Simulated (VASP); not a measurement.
# Y (P6_3/mmc) in VASP: a series of runs

The runs below take Y through single point, relaxation of cell and atoms, with PBEsol.

All numbers are computed with VASP 6.6.1; they aren't measurements. Logs are shortened: lines on timing, memory, paths and dates and some standing lists are left out, and cuts for length are marked.

### 1 The cell of the first run

The structure is hexagonal, space group P6_3/mmc (No. 194). Conventional cell: a = 3.612 Å, b = 3.612 Å, c = 5.577 Å, α = 90.00°, β = 90.00°, γ = 120.00°. Within 4.6 Å of Y (site symmetry -6m2) lie 12 Y at 3.48 to 3.61 Å.

### 2 Single point, PBEsol

The input, INCAR:

```
SYSTEM = Y
  ALGO = Normal
  EDIFF = 1E-7
  ENCUT = 520
  GGA = PS
  ISIF = 2
  ISMEAR = -1
  LASPH = .True.
  LCHARG = .False.
  LREAL = .False.
  LWAVE = .False.
  NBANDS = 18
  NELM = 80
  PREC = Accurate
  SIGMA = 0.02
```

The input, KPOINTS:

```
k-points
0
Gamma
  7 7 4
  0 0 0
```

The input, POSCAR:

```
Y
1.0
    3.6116004797      0.0000000000      0.0000000000
   -1.8058002398      3.1277377637      0.0000000000
    0.0000000000      0.0000000000      5.5767570148
Y
2
Direct
    0.3333333333      0.6666666667      0.2500000000
    0.6666666667      0.3333333333      0.7500000000
```

Potentials or basis: VASP PAW PBE potentials, release 64 (Y_sv).

Run with:

```
$ cat potpaw_PBE.64/Y_sv/POTCAR > POTCAR
$ mpirun -np 1 vasp_std > vasp.out
```

OUTCAR:

```text
SYSTEM = Y
   EDIFF = 1E-7
   ENCUT = 520
   GGA = PS
   ISIF = 2
   ISMEAR = -1
   LASPH = .True.
   LREAL = .False.
   NELM = 80
   PREC = Accurate

 ion  position               nearest neighbor table
   1  0.333  0.667  0.250-   2 3.48   2 3.48   2 3.48   2 3.48   2 3.48   2 3.48
   2  0.667  0.333  0.750-   1 3.48   1 3.48   1 3.48   1 3.48   1 3.48   1 3.48

  LATTYP: Found a hexagonal cell.
 ALAT       =     3.6116004797
 C/A-ratio  =     1.5441234561

  Lattice vectors:

 A1 = (   3.6116004797,   0.0000000000,   0.0000000000)
 A2 = (  -1.8058002398,   3.1277377637,   0.0000000000)
 A3 = (   0.0000000000,   0.0000000000,   5.5767570148)

Analysis of symmetry for initial positions (statically):
=====================================================================
 Subroutine PRICEL returns:
 Original cell was already a primitive cell.

 Routine SETGRP: Setting up the symmetry group for a
 hexagonal supercell.

 Subroutine GETGRP returns: Found 24 space group operations
 (whereof 12 operations were pure point group operations)
 out of a pool of 24 trial point group operations.

The static configuration has the point symmetry D_3d.
 The point group associated with its full space group is D_6h.

Analysis of symmetry for dynamics (positions and initial velocities):
=====================================================================
 Subroutine PRICEL returns:
 Original cell was already a primitive cell.

 Routine SETGRP: Setting up the symmetry group for a
 hexagonal supercell.

 Subroutine GETGRP returns: Found 24 space group operations
 (whereof 12 operations were pure point group operations)
 out of a pool of 24 trial point group operations.

The dynamic configuration has the point symmetry D_3d.
 The point group associated with its full space group is D_6h.

 Subroutine INISYM returns: Found 24 space group operations
 (whereof 12 operations are pure point group operations),
 and found     1 'primitive' translations

----------------------------------------------------------------------------------------

                                     Primitive cell

  volume of cell :      62.9958

  direct lattice vectors                    reciprocal lattice vectors
     3.611600480  0.000000000  0.000000000     0.276885554  0.159859949  0.000000000
    -1.805800240  3.127737764  0.000000000     0.000000000  0.319719898  0.000000000
     0.000000000  0.000000000  5.576757015     0.000000000  0.000000000  0.179315684

  length of vectors
     3.611600480  3.611600480  5.576757015     0.319719898  0.319719898  0.179315684

  position of ions in fractional coordinates (direct lattice)
     0.333333333  0.666666667  0.250000000
     0.666666667  0.333333333  0.750000000

  ion indices of the primitive-cell ions
   primitive index   ion index
                 1           1
                 2           2

----------------------------------------------------------------------------------------

 KPOINTS: k-points

Automatic generation of k-mesh.
 Grid dimensions read from file:
 generate k-points for:    7    7    4

 Generating k-lattice:

  Cartesian coordinates                     Fractional coordinates (reciprocal lattice)
     0.039555079  0.022837136  0.000000000     0.142857143 -0.000000000  0.000000000
     0.000000000  0.045674271  0.000000000     0.000000000  0.142857143  0.000000000
     0.000000000  0.000000000  0.044828921     0.000000000  0.000000000  0.250000000

  Length of vectors
     0.045674271  0.045674271  0.044828921

  Shift w.r.t. Gamma in fractional coordinates (k-lattice)
     0.000000000  0.000000000  0.000000000

 Subroutine IBZKPT returns following result:
 ===========================================

 Found     24 irreducible k-points:

 Following reciprocal coordinates:
            Coordinates               Weight
  0.000000  0.000000  0.000000      1.000000
  0.142857 -0.000000  0.000000      6.000000
  0.285714 -0.000000  0.000000      6.000000
  0.428571 -0.000000  0.000000      6.000000
  0.142857  0.142857  0.000000      6.000000
  0.285714  0.142857  0.000000     12.000000
[... 16 lines left out ...]
  0.428571  0.142857  0.500000      6.000000
  0.285714  0.285714  0.500000      6.000000
   k-points           NKPTS =     24   k-points in BZ     NKDIM =     24   number of bands    NBANDS=     18
   number of dos      NEDOS =    301   number of ions     NIONS =      2
   total plane-waves  NPLWV =  32928
   dimension x,y,z NGX =    28 NGY =   28 NGZ =   42
   dimension x,y,z NGXF=    56 NGYF=   56 NGZF=   84
   ions per type =               2
   NGX,Y,Z   is equivalent  to a cutoff of  12.89, 12.89, 12.52 a.u.
   NGXF,Y,Z  is equivalent  to a cutoff of  25.78, 25.78, 25.04 a.u.
 SYSTEM =  Y
   PREC   = accura    normal or accurate (medium, high low for compatibility)
   ISTART =      0    job   : 0-new  1-cont  2-samecut
   ICHARG =      2    charge: 1-file 2-atom 10-const
   ISPIN  =      1    spin polarized calculation?
   LNONCOLLINEAR =      F non collinear calculations
   LSORBIT =      F    spin-orbit coupling
   LASPH  =      T    aspherical Exc in radial PAW
   ENCUT  =  520.0 eV  38.22 Ry    6.18 a.u.   6.72  6.72 10.37*2*pi/ulx,y,z
   NELM   =     80;   NELMIN=  2; NELMDL= -5     # of ELM steps
   EDIFF  = 0.1E-06   stopping-criterion for ELM
   LREAL  =      F    real-space projection
   EDIFFG = 0.1E-05   stopping-criterion for IOM
   NSW    =      0    number of steps for IOM
   IBRION =     -1    ionic relax: 0-MD 1-quasi-New 2-CG
   NFREE  =      0    steps in history (QN), initial steepest desc. (CG)
   ISIF   =      2    stress and relaxation
   ISYM   =      2    0-nonsym 1-usesym 2-fastsym
   POTIM  = 0.5000    time-step for ionic-motion
   TEBEG  =    0.0;   TEEND  =   0.0 temperature during run
   PSTRESS=    0.0 pullay stress
   NELECT =      22.0000    total number of electrons
   NUPDOWN=      -1.0000    fix difference up-down
   EMIN   =  10.00;   EMAX   =-10.00  energy-range for DOS
   EFERMI =   0.00;   METHOD = LEGACY
   ISMEAR =    -1;   SIGMA  =   0.02  broadening in eV -4-tet -1-fermi 0-gaus
   EFERMI_NEDOS =   21; number of points for ismear=-14 and -15
   IALGO  =     38    algorithm
   IMIX   =      4    mixing-type and parameters
     AMIX     =   0.40;   BMIX     =  1.00
     AMIX_MAG =   1.60;   BMIX_MAG =  1.00
  volume/ion in A,a.u.               =      31.50       212.56
  Fermi-wavevector in a.u.,A,eV,Ry     =   1.152865  2.178599 18.083474  1.329098
  Thomas-Fermi vector in A             =   2.289513
   LORBIT       =      0    0 simple, 1 ext, 2 COOP (PROOUT), +10 PAW based schemes
   GGA     = PS    functional components
   LHFCALC =     F    Hartree Fock is set to
   AEXX    =    0.0000 exact exchange contribution
   IVDW    =     0    specifies the selected vdW correction
   LEPSILON=     F    determine dielectric tensor
   LRPA    =     F    only Hartree local field effects (RPA)
 non-spin polarized calculation
  energy-cutoff  :      520.00
  volume of cell :       63.00
 maximum number of plane-waves:      1712
 NGX is ok and might be reduce to    28

 number of electron      22.0000002 magnetization

 Free energy of the ion-electron system (eV)
  ---------------------------------------------------
  ext. energy  EPLUGINS =         0.00000000
  ---------------------------------------------------
  free energy    TOTEN  =       -13.64620543 eV

  energy without entropy =      -13.64061084  energy(sigma->0) =      -13.64340813

 E-fermi :   3.1178     XC(G=0):  -9.6996

 val. band max:        3.1175136481   @ k =   0.2857   0.2857   0.5000
 cond. band min:       3.1255893860   @ k =   0.1429   0.1429   0.0000
 fundamental gap:      0.0080757380
 Fermi energy:         3.1178346388

 k-point     1 :       0.0000    0.0000    0.0000
  band No.  band energies     occupation
      1     -39.4214      2.00000
      2     -39.3272      2.00000
      3     -19.7780      2.00000
      4     -19.2366      2.00000
      5     -19.2366      2.00000
      6     -19.1254      2.00000
[... 10 lines left out ...]
     17       5.8614      0.00000
     18       5.8614      0.00000

 k-point     2 :       0.1429   -0.0000    0.0000
  band No.  band energies     occupation
      1     -39.4098      2.00000
      2     -39.3238      2.00000
      3     -19.7368      2.00000
      4     -19.3146      2.00000
      5     -19.2637      2.00000
      6     -19.2070      2.00000
[... 10 lines left out ...]
     17       5.8448      0.00000
     18       5.8815      0.00000

 k-point     3 :       0.2857   -0.0000    0.0000
  band No.  band energies     occupation
      1     -39.3818      2.00000
      2     -39.3182      2.00000
      3     -19.6292      2.00000
      4     -19.4912      2.00000
      5     -19.3794      2.00000
      6     -19.3203      2.00000
[... 10 lines left out ...]
     17       6.7645      0.00000
     18       6.9347      0.00000

 k-point     4 :       0.4286   -0.0000    0.0000
  band No.  band energies     occupation
      1     -39.3548      2.00000
      2     -39.3181      2.00000
      3     -19.6330      2.00000
      4     -19.5085      2.00000
      5     -19.5085      2.00000
      6     -19.3632      2.00000
[... 375 lines left out ...]
      4     -19.6410      2.00000
      5     -19.3296      2.00000
      6     -19.3296      2.00000
[... 10 lines left out ...]
     17       7.9552      0.00000
     18       7.9552      0.00000

 k-point    23 :       0.4286    0.1429    0.5000
  band No.  band energies     occupation
      1     -39.3327      2.00000
      2     -39.3327      2.00000
      3     -19.6890      2.00000
      4     -19.6890      2.00000
      5     -19.3587      2.00000
      6     -19.3587      2.00000
[... 10 lines left out ...]
     17       8.1155      0.00000
     18       8.1155      0.00000

 k-point    24 :       0.2857    0.2857    0.5000
  band No.  band energies     occupation
      1     -39.3310      2.00000
      2     -39.3310      2.00000
      3     -19.6480      2.00000
      4     -19.6480      2.00000
      5     -19.4353      2.00000
      6     -19.4353      2.00000
[... 10 lines left out ...]
     17       7.9401      0.00000
     18       7.9401      0.00000

------------------------ aborting loop because EDIFF is reached ----------------------------------------

  FORCE on cell =-STRESS in cart. coord.  units (eV):
  Direction    XX          YY          ZZ          XY          YZ          ZX
  --------------------------------------------------------------------------------------
  -------------------------------------------------------------------------------------
  Total       -0.0505874     -0.0505874     -0.0594396     -0.0000000      0.0000000     -0.0000000
  in kB       -1.2865918     -1.2865918     -1.5117313     -0.0000000      0.0000000     -0.0000000
  external PRESSURE =      -1.3616383 kB  Pullay stress =       0.0000000 kB

 VOLUME and BASIS-vectors are now :
 -----------------------------------------------------------------------------
  energy-cutoff  :      520.00
  volume of cell :       63.00
      direct lattice vectors                 reciprocal lattice vectors
     3.611600480  0.000000000  0.000000000     0.276885554  0.159859949  0.000000000
    -1.805800240  3.127737764  0.000000000     0.000000000  0.319719898  0.000000000
     0.000000000  0.000000000  5.576757015     0.000000000  0.000000000  0.179315684

 POSITION                                       TOTAL-FORCE (eV/Angst)
 -----------------------------------------------------------------------------------
     -0.00000      2.08516      1.39419         0.000000     -0.000000      0.000000
      1.80580      1.04258      4.18257        -0.000000      0.000000      0.000000
 -----------------------------------------------------------------------------------
    total drift:                               -0.000000      0.000000     -0.000000

  FREE ENERGIE OF THE ION-ELECTRON SYSTEM (eV)
  ---------------------------------------------------
  free  energy   TOTEN  =       -13.6462054286 eV

  energy  without entropy=      -13.6406108384  energy(sigma->0) =      -13.64340813
```

It took 1.8 min on 1 thread of Intel Xeon 8259CL, shared host; peak memory 0.19 GiB.

What came out:

```
Free energy            : -13.6462 eV
Pressure               : -0.1 GPa
Band gap on the k mesh : zero (bands 11 and 12 overlap by 1.63 eV)
```

Caveat: the PAW data sets were made with another functional, which shifts forces and pressure a little.

[end of part 1 of 2]
